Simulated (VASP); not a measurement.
## SnOs: single point with PBE

Crystal: SnOs.

```
Sn Os
1.0
     3.25363    0.00000    0.00000
     0.00000    3.25363    0.00000
     0.00000    0.00000    3.25363
Sn Os
1 1
Direct
  0.00000 0.00000 0.00000
  0.50000 0.50000 0.50000
```

```
Program                : VASP 6.6.1
Task                   : single point
Functional             : PBE
Potentials or basis    : VASP PAW PBE potentials, release 64 (Sn_d, Os)
Cutoff                 : 600 eV
k mesh                 : 18 × 18 × 18
Occupations            : gaussian, width 0.1 eV
Spin                   : no spin polarisation
Dipole correction      : no
Further INCAR settings : ALGO = Normal; EDIFF = 1e-06; NBANDS = 18
```

```yaml
Pressure: 0.2 GPa
Band_gap_on_the_k_mesh: zero (bands 11 and 12 overlap by 1.12 eV)
```

Levels at points of the mesh, in eV from the Fermi level:
| k point | band 7 | band 8 | band 9 | band 10 | band 11 | band 12 | band 13 | band 14 | band 15 | band 16 |
| --- | --- | --- | --- | --- | --- | --- | --- | --- | --- | --- |
| (0.00, 0.00, 0.00) | -3.86 | -3.86 | -0.69 | -0.69 | -0.69 | 2.27 | 2.27 | 2.27 | 6.67 | 10.71 |
| (0.50, 0.00, 0.00) | -8.05 | -3.58 | -2.87 | -2.87 | -0.73 | 0.57 | 7.50 | 8.91 | 8.91 | 9.02 |
| (0.50, 0.50, 0.00) | -4.03 | -4.03 | -3.96 | -1.72 | -1.72 | 0.47 | 2.14 | 2.50 | 6.47 | 9.92 |
| (0.50, 0.50, 0.50) | -5.88 | -5.88 | -3.57 | 0.56 | 0.56 | 2.56 | 2.56 | 2.56 | 3.98 | 5.80 |

Wall time 110 s on 1 thread of Intel(R) Xeon(R) Processor (Emerald Rapids) (shared host), peak memory 0.31 GiB.

Caveat: spin-orbit coupling is left out, which moves the levels of the heavy elements.
